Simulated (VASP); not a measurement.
# TaS2 in VASP: single point with PBE+D3(BJ)

Aim: the single point of TaS2 with PBE+D3(BJ).

All numbers are computed with VASP 6.6.1; they aren't measurements. Logs are shortened: lines on timing, memory, paths and dates and some standing lists are left out, and cuts for length are marked.

## (1) The cell of the first run

The cell holds a slab with vacuum, 3 atoms: a = 3.311 Å, b = 3.311 Å, c = 23.136 Å, α = 90.00°, β = 90.00°, γ = 60.00°.

## (2) Single point, PBE+D3(BJ)

The input, INCAR:

```
SYSTEM = TaS2
ALGO     = Normal         ! electronic algorithm
DIPOL    = 0.5 0.5 0.500
EDIFF    = 1E-6           ! SCF threshold, eV
ENCUT    = 400            ! plane-wave cutoff, eV
GGA      = PE             ! functional
GGA_COMPAT= .False.      
IDIPOL   = 3            
ISIF     = 2              ! what is computed and relaxed
ISMEAR   = 0              ! smearing method
IVDW     = 12             ! dispersion correction
LASPH    = .True.         ! aspherical terms in the spheres
LCHARG   = .False.        ! write CHGCAR
LDIPOL   = .True.       
LREAL    = .False.        ! projectors in reciprocal space
LWAVE    = .False.        ! write WAVECAR
NBANDS   = 18             ! bands
NELM     = 120            ! most SCF steps
NELMDL   = -8           
PREC     = Accurate       ! precision mode
SIGMA    = 0.05           ! smearing width, eV
```

The input, KPOINTS:

```
k-points
0
Gamma
  9 9 1
  0 0 0
```

The input, POSCAR:

```
TaS2
1.0
    3.3106097850      0.0061451495      0.0000000000
    1.6498638138      2.8702132860      0.0000000000
    0.0000000000      0.0000000000     23.1358196600
S Ta
2 1
Direct
    0.2408843439      0.2408843439      0.4322302018
    0.2408843435      0.2408843435      0.5677697982
    0.5742313127      0.5742313127      0.5000000000
```

Potentials or basis: VASP PAW PBE potentials, release 64 (S, Ta_pv).

Started as:

```bash
$ cat potpaw_PBE.64/S/POTCAR potpaw_PBE.64/Ta_pv/POTCAR > POTCAR
$ mpirun -np 1 vasp_std > vasp.out
```

OUTCAR:

```text
SYSTEM = TaS2
   EDIFF = 1E-6
   ENCUT = 400
   GGA = PE
   ISIF = 2
   ISMEAR = 0
   IVDW = 12
   LASPH = .True.
   LREAL = .False.
   NELM = 120
   NELMDL = -8
   PREC = Accurate
 IVDW          = 12

 ion  position               nearest neighbor table
   1  0.241  0.241  0.432-   3 2.47   3 2.47   3 2.47
   2  0.241  0.241  0.568-   3 2.47   3 2.47   3 2.47
   3  0.574  0.574  0.500-   2 2.47   2 2.47   1 2.47   1 2.47   1 2.47   2 2.47

  LATTYP: Found a base centered orthorhombic cell.
 ALAT       =     3.3107345818
 B/A-ratio  =     1.7319677334
 C/A-ratio  =     6.9881227529

  Lattice vectors:

 A1 = (  -1.6498638138,  -2.8702132860,   0.0000000000)
 A2 = (   3.3106097850,   0.0061451495,   0.0000000000)
 A3 = (   0.0000000000,   0.0000000000,  23.1358196600)

Analysis of symmetry for initial positions (statically):
=====================================================================
 Subroutine PRICEL returns:
 Original cell was already a primitive cell.

 Routine SETGRP: Setting up the symmetry group for a
 base centered orthorhombic supercell.

 Subroutine GETGRP returns: Found  4 space group operations
 (whereof  4 operations were pure point group operations)
 out of a pool of  8 trial point group operations.

The static configuration has the point symmetry C_2v.

Analysis of symmetry for dynamics (positions and initial velocities):
=====================================================================
 Subroutine PRICEL returns:
 Original cell was already a primitive cell.

 Routine SETGRP: Setting up the symmetry group for a
 base centered orthorhombic supercell.

 Subroutine GETGRP returns: Found  4 space group operations
 (whereof  4 operations were pure point group operations)
 out of a pool of  8 trial point group operations.

The dynamic configuration has the point symmetry C_2v.

 Subroutine INISYM returns: Found  4 space group operations
 (whereof  4 operations are pure point group operations),
 and found     1 'primitive' translations

----------------------------------------------------------------------------------------

                                     Primitive cell

  volume of cell :     219.6056

  direct lattice vectors                    reciprocal lattice vectors
     3.310609785  0.006145149  0.000000000     0.302381794 -0.173815926  0.000000000
     1.649863814  2.870213286  0.000000000    -0.000647402  0.348778305  0.000000000
     0.000000000  0.000000000 23.135819660     0.000000000  0.000000000  0.043223020

  length of vectors
     3.310615488  3.310615488 23.135819660     0.348778906  0.348778906  0.043223020

  position of ions in fractional coordinates (direct lattice)
     0.240884344  0.240884344  0.432230202
     0.240884343  0.240884343  0.567769798
     0.574231313  0.574231313  0.500000000

  ion indices of the primitive-cell ions
   primitive index   ion index
                 1           1
                 2           2
                 3           3

----------------------------------------------------------------------------------------

 KPOINTS: k-points

Automatic generation of k-mesh.
 Grid dimensions read from file:
 generate k-points for:    9    9    1

 Generating k-lattice:

  Cartesian coordinates                     Fractional coordinates (reciprocal lattice)
     0.033597977 -0.019312881  0.000000000     0.111111111  0.000000000  0.000000000
    -0.000071934  0.038753145  0.000000000     0.000000000  0.111111111  0.000000000
     0.000000000  0.000000000  0.043223020     0.000000000  0.000000000  1.000000000

  Length of vectors
     0.038753212  0.038753212  0.043223020

  Shift w.r.t. Gamma in fractional coordinates (k-lattice)
     0.000000000  0.000000000  0.000000000

 Subroutine IBZKPT returns following result:
 ===========================================

 Found     25 irreducible k-points:

 Following reciprocal coordinates:
            Coordinates               Weight
  0.000000  0.000000  0.000000      1.000000
  0.111111 -0.000000  0.000000      4.000000
  0.222222  0.000000  0.000000      4.000000
  0.333333  0.000000  0.000000      4.000000
  0.444444  0.000000  0.000000      4.000000
  0.111111  0.111111  0.000000      2.000000
[... 16 lines left out ...]
 -0.333333  0.333333  0.000000      2.000000
  0.444444  0.444444  0.000000      2.000000
   k-points           NKPTS =     25   k-points in BZ     NKDIM =     25   number of bands    NBANDS=     18
   number of dos      NEDOS =    301   number of ions     NIONS =      3
   total plane-waves  NPLWV =  92160
   dimension x,y,z NGX =    24 NGY =   24 NGZ =  160
   dimension x,y,z NGXF=    48 NGYF=   48 NGZF=  320
   ions per type =               2   1
   NGX,Y,Z   is equivalent  to a cutoff of  12.05, 12.05, 11.50 a.u.
   NGXF,Y,Z  is equivalent  to a cutoff of  24.10, 24.10, 22.99 a.u.
 SYSTEM =  TaS2
   PREC   = accura    normal or accurate (medium, high low for compatibility)
   ISTART =      0    job   : 0-new  1-cont  2-samecut
   ICHARG =      2    charge: 1-file 2-atom 10-const
   ISPIN  =      1    spin polarized calculation?
   LNONCOLLINEAR =      F non collinear calculations
   LSORBIT =      F    spin-orbit coupling
   LASPH  =      T    aspherical Exc in radial PAW
   ENCUT  =  400.0 eV  29.40 Ry    5.42 a.u.   5.40  5.40 37.73*2*pi/ulx,y,z
   NELM   =    120;   NELMIN=  2; NELMDL= -8     # of ELM steps
   EDIFF  = 0.1E-05   stopping-criterion for ELM
   LREAL  =      F    real-space projection
   EDIFFG = 0.1E-04   stopping-criterion for IOM
   NSW    =      0    number of steps for IOM
   IBRION =     -1    ionic relax: 0-MD 1-quasi-New 2-CG
   NFREE  =      0    steps in history (QN), initial steepest desc. (CG)
   ISIF   =      2    stress and relaxation
   ISYM   =      2    0-nonsym 1-usesym 2-fastsym
   POTIM  = 0.5000    time-step for ionic-motion
   TEBEG  =    0.0;   TEEND  =   0.0 temperature during run
   PSTRESS=    0.0 pullay stress
   NELECT =      23.0000    total number of electrons
   NUPDOWN=      -1.0000    fix difference up-down
   EMIN   =  10.00;   EMAX   =-10.00  energy-range for DOS
   EFERMI =   0.00;   METHOD = LEGACY
   ISMEAR =     0;   SIGMA  =   0.05  broadening in eV -4-tet -1-fermi 0-gaus
   EFERMI_NEDOS =   21; number of points for ismear=-14 and -15
   IALGO  =     38    algorithm
   IMIX   =      4    mixing-type and parameters
     AMIX     =   0.40;   BMIX     =  1.00
     AMIX_MAG =   1.60;   BMIX_MAG =  1.00
  volume/ion in A,a.u.               =      73.20       493.99
  Fermi-wavevector in a.u.,A,eV,Ry     =   0.771678  1.458261  8.102098  0.595487
  Thomas-Fermi vector in A             =   1.873148
   LORBIT       =      0    0 simple, 1 ext, 2 COOP (PROOUT), +10 PAW based schemes
   GGA     = PE    functional components
   LHFCALC =     F    Hartree Fock is set to
   AEXX    =    0.0000 exact exchange contribution
   IVDW    =    12    specifies the selected vdW correction
   LEPSILON=     F    determine dielectric tensor
   LRPA    =     F    only Hartree local field effects (RPA)
 non-spin polarized calculation
 Gauss-broadening in eV      SIGMA  =   0.05
  energy-cutoff  :      400.00
  volume of cell :      219.61
 maximum number of plane-waves:      4083
 NGX is ok and might be reduce to    24
   NGX = 11   NGY = 11   NGZ = 75

 number of electron      23.0000005 magnetization

 dipolmoment           0.000000      0.000000     -0.000000 electrons x Angstroem

 Free energy of the ion-electron system (eV)
  ---------------------------------------------------
  ext. energy  EPLUGINS =         0.00000000
  ---------------------------------------------------
  free energy    TOTEN  =       -23.21046824 eV

  energy without entropy =      -23.20728061  energy(sigma->0) =      -23.20887442

 E-fermi :  -3.1215     XC(G=0):  -3.2078

 val. band max:       -3.1390440490   @ k =  -0.2222   0.2222   0.0000
 cond. band min:      -3.0752378644   @ k =  -0.4444   0.1111   0.0000
 fundamental gap:      0.0638061846
 Fermi energy:        -3.1215485001

 k-point     1 :       0.0000    0.0000    0.0000
  band No.  band energies     occupation
      1     -37.5886      2.00000
      2     -37.4603      2.00000
      3     -37.4602      2.00000
      4     -17.1515      2.00000
      5     -15.5931      2.00000
      6      -8.7237      2.00000
[... 10 lines left out ...]
     17       1.6431      0.00000
     18       2.5044      0.00000

 k-point     2 :       0.1111   -0.0000    0.0000
  band No.  band energies     occupation
      1     -37.5814      2.00000
      2     -37.4985      2.00000
      3     -37.4690      2.00000
      4     -16.9754      2.00000
      5     -15.5393      2.00000
      6      -8.5101      2.00000
[... 10 lines left out ...]
     17       2.3324      0.00000
     18       2.7337      0.00000

 k-point     3 :       0.2222    0.0000    0.0000
  band No.  band energies     occupation
      1     -37.5941      2.00000
      2     -37.5632      2.00000
      3     -37.4911      2.00000
      4     -16.5015      2.00000
      5     -15.3950      2.00000
      6      -8.0059      2.00000
[... 10 lines left out ...]
     17       3.1733      0.00000
     18       3.3688      0.00000

 k-point     4 :       0.3333    0.0000    0.0000
  band No.  band energies     occupation
      1     -37.7006      2.00000
      2     -37.5424      2.00000
      3     -37.5161      2.00000
      4     -15.8955      2.00000
      5     -15.2140      2.00000
      6      -8.2160      2.00000
[... 375 lines left out ...]
      4     -15.2468      2.00000
      5     -14.9995      2.00000
      6      -8.2027      2.00000
[... 10 lines left out ...]
     17       3.5694      0.00000
     18       5.1161      0.00000

 k-point    23 :      -0.3333    0.3333    0.0000
  band No.  band energies     occupation
      1     -37.7003      2.00000
      2     -37.6636      2.00000
      3     -37.5192      2.00000
      4     -15.1202      2.00000
      5     -14.9507      2.00000
      6      -8.0797      2.00000
[... 10 lines left out ...]
     17       3.9737      0.00000
     18       4.2147      0.00000

 k-point    24 :       0.4444    0.4444    0.0000
  band No.  band energies     occupation
      1     -37.7689      2.00000
      2     -37.5324      2.00000
      3     -37.5288      2.00000
      4     -15.4413      2.00000
      5     -15.0836      2.00000
      6      -8.7761      2.00000
[... 10 lines left out ...]
     17       2.6126      0.00000
     18       4.7618      0.00000

 [... further k-points ...]

------------------------ aborting loop because EDIFF is reached ----------------------------------------

 vacuum level on the upper side and lower side of the slab       (xc-potential included)        -0.072        -0.072

 Edisp (eV)   -0.86627

 E8    (eV) :    -0.3949

  FORCE on cell =-STRESS in cart. coord.  units (eV):
  Direction    XX          YY          ZZ          XY          YZ          ZX
  --------------------------------------------------------------------------------------
  -------------------------------------------------------------------------------------
  Total       0.00138     0.00045    -0.07455     0.00082     0.00000     0.00000
  in kB       0.01007     0.00326    -0.54387     0.00595     0.00000     0.00000
  external pressure =       -0.18 kB  Pullay stress =        0.00 kB

 VOLUME and BASIS-vectors are now :
 -----------------------------------------------------------------------------
  energy-cutoff  :      400.00
  volume of cell :      219.61
      direct lattice vectors                 reciprocal lattice vectors
     3.310609785  0.006145149  0.000000000     0.302381794 -0.173815926  0.000000000
     1.649863814  2.870213286  0.000000000    -0.000647402  0.348778305  0.000000000
     0.000000000  0.000000000 23.135819660     0.000000000  0.000000000  0.043223020

 POSITION                                       TOTAL-FORCE (eV/Angst)
 -----------------------------------------------------------------------------------
      1.19490      0.69287     10.00000         0.000397      0.000230      0.015151
      1.19490      0.69287     13.13582         0.000397      0.000230     -0.015151
      2.84846      1.65170     11.56791        -0.000794     -0.000460      0.000000
 -----------------------------------------------------------------------------------
    total drift:                                0.000074      0.000043      0.000000

  FREE ENERGIE OF THE ION-ELECTRON SYSTEM (eV)
  ---------------------------------------------------
  free  energy   TOTEN  =       -24.0767420208 eV

  energy  without entropy=      -24.0735543836  energy(sigma->0) =      -24.07514820

 vacuum level on the upper side and lower side of the slab         2.683         2.683
```

Wall time 38 s (1 thread of Intel Xeon 8481C, shared host); peak memory 0.31 GiB.

Results:

- Free energy: -24.0767 eV
- Largest force: 0.015 eV/Å
- Band gap on the k mesh: zero (an odd number of electrons rules out a gap without spin polarisation)
- Dispersion energy per atom: -0.289 eV

Forces in eV/Å, atoms in the order of the input:
```
S    0.000  0.000  0.015
S    0.000  0.000 -0.015
Ta  -0.001  0.000  0.000
```

Caveat: spin-orbit coupling is left out, which moves the levels of the heavy elements; an odd number of electrons without spin polarisation forces a metal; a magnetic or distorted state may lie lower.

The gap in the log of VASP goes by the Fermi energy; the results here count the filled bands.